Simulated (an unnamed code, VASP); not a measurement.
## SnSe2: VASP beside the unnamed code

The input POSCAR:

```
SnSe2
1.0
    4.0231463824      0.0000000000      0.0000000000
   -2.0115731912      3.4841469703      0.0000000000
    0.0000000000      0.0000000000      5.5068351236
Sn Se
1 2
Direct
    0.0000000000      0.0000000000      0.0000000000
    0.3333333333      0.6666666667      0.2500000000
    0.6666666667      0.3333333333      0.7500000000
```

INCAR.step1

```
SYSTEM = SnSe2
ALGO = Normal
EDIFF = 1E-4
ENCUT = 520
GGA = PE
ISMEAR = 0
LASPH = .True.
LCHARG = .False.
LREAL = .False.
LWAVE = .True.
NBANDS = 20
NELM = 100
PREC = Accurate
SIGMA = 0.05
```

The input INCAR.step2:

```
SYSTEM = SnSe2
ALGO = Normal
EDIFF = 1E-6
ENCUT = 520
ISIF = 2
ISMEAR = 0
ISTART = 1
LASPH = .True.
LCHARG = .False.
LMIXTAU = .True.
LREAL = .False.
LWAVE = .False.
METAGGA = R2SCAN
NBANDS = 20
NELM = 100
PREC = Accurate
SIGMA = 0.05
```

Contents of KPOINTS:

```
k-points
0
Gamma
  12 12 6
  0 0 0
```

Input for the unnamed code:

```yaml
crystal:
  lattice:
    - [4.0231463824, 0.0, 0.0]
    - [-2.0115731912, 3.4841469703, 0.0]
    - [0.0, 0.0, 5.5068351236]
  atoms:
    - { symbol: Sn, position: [0.0, 0.0, 0.0] }
    - { symbol: Se, position: [0.3333333333, 0.6666666667, 0.25] }
    - { symbol: Se, position: [0.6666666667, 0.3333333333, 0.75] }
basis:
  ecutwfc: 500
kpoints:
  mp_grid: { grid: [12, 12, 6] }
hamiltonian:
  xc: r2scan
scf:
  occupations: { method: gaussian, width: 0.05 }
output:
  forces: true
  stress: true
  eigenvalues: true
```

Alike in both runs: task single point; functional r2SCAN; k mesh 12 × 12 × 6; occupations gaussian, width 0.05 eV; no spin polarisation.

|  | VASP | unnamed code |
| --- | --- | --- |
| version | VASP 6.6.1 | unnamed code |
| potentials or method | VASP PAW PBE potentials, release 64 (Sn_d, Se) | scalar-relativistic, plane waves, PAW |
| plane-wave cutoff (eV) | 520 | 500 |
| valence electrons in the cell | 26 | 46 |

The unnamed code gave:

```
gap on the k mesh at the Fermi level (eV)                     : 0.07
least direct gap on the mesh (eV)                             : 0.36
pressure (GPa)                                                : 2.6
traceless stress, the component that is largest in VASP (GPa) : 5.20
rms of the force components (eV/Å)                            : 0.491
```

Problem. Estimate VASP's values.

Solution. gap on the k mesh at the Fermi level (eV): 0.07; least direct gap on the mesh (eV): 0.36; pressure (GPa): 2.7; traceless stress, the component that is largest in VASP (GPa): 5.18; rms of the force components (eV/Å): 0.497.

VASP's potentials were made for PBE, not for r2SCAN. Atom by atom the forces differ by 0.006 eV/Å (rms over components). With one functional, cell and mesh, what is left measures potentials, basis and numerics. VASP's potentials hold 26 valence electrons a cell and the unnamed code's 46, so a difference there can come from the potentials and not from the codes.

Cost of the runs:

- unnamed code: 12 s of wall time on 1 thread of an Intel Xeon 6975P-C (Granite Rapids), started by `dft run input.yaml --threads 1 --pin off --max-ram 2560MiB --backend cpu --events-out ev --progress --plain --runs-dir out`.

Each run was timed once on a shared host, so it is rough. A run may also have computed things that aren't shown. The unnamed code was a development build.
